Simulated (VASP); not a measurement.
The system is LaPt2.

```
La Pt
1.0
     0.00000    3.88700    3.88700
     3.88700    0.00000    3.88700
     3.88700    3.88700    0.00000
La Pt
2 4
Direct
  0.00000 0.00000 0.00000
  0.25000 0.25000 0.25000
  0.62500 0.62500 0.62500
  0.12500 0.62500 0.62500
  0.62500 0.62500 0.12500
  0.62500 0.12500 0.62500
```

```yaml
Program: VASP 6.6.1
Task: relaxation of cell and atoms
Functional: r2SCAN
Potentials_or_basis: VASP PAW PBE potentials, release 64 (La, Pt)
Cutoff: 600 eV
k_mesh: 5 × 5 × 5
Occupations: fermi-dirac, width 0.05 eV
Spin: no spin polarisation
```

At the start: pressure 3.0 GPa; volume 19.58 Å³/atom.

Question: Where does the relaxation end?

Answer: Over 3 steps the energy falls by 3.4 meV/atom and the volume is 19.95 Å³/atom (+1.9 %); space group Fd-3m (No. 227, to 0.1 Å) before and after.

The path:
| step | energy change (eV) | largest force (eV/Å) | pressure (GPa) | volume (Å³) |
| --- | --- | --- | --- | --- |
| 1 | 0.0000 | 0.0000 | 3.04 | 117.46 |
| 2 | 0.0481 | 0.0000 | -4.99 | 123.89 |
| 3 | -0.0205 | 0.0000 | -0.02 | 119.67 |

Final structure:
```
CELL_PARAMETERS angstrom
0.00000 3.91131 3.91131
3.91131 0.00000 3.91131
3.91131 3.91131 0.00000
ATOMIC_POSITIONS crystal
La 0.00000 0.00000 0.00000
La 0.25000 0.25000 0.25000
Pt 0.62500 0.62500 0.62500
Pt 0.12500 0.62500 0.62500
Pt 0.62500 0.62500 0.12500
Pt 0.62500 0.12500 0.62500
```

Caveat: the PAW data sets were made with another functional, which shifts forces and pressure a little.

Timing: the r2SCAN cell relaxation behind this (6 atoms in its input) took 8.6 min (wall time) on one MPI rank of Intel Xeon 6975P-C (Granite Rapids). Launch command: `mpirun -np 1 vasp_std > vasp.out`. The host was shared, so the time is rough.
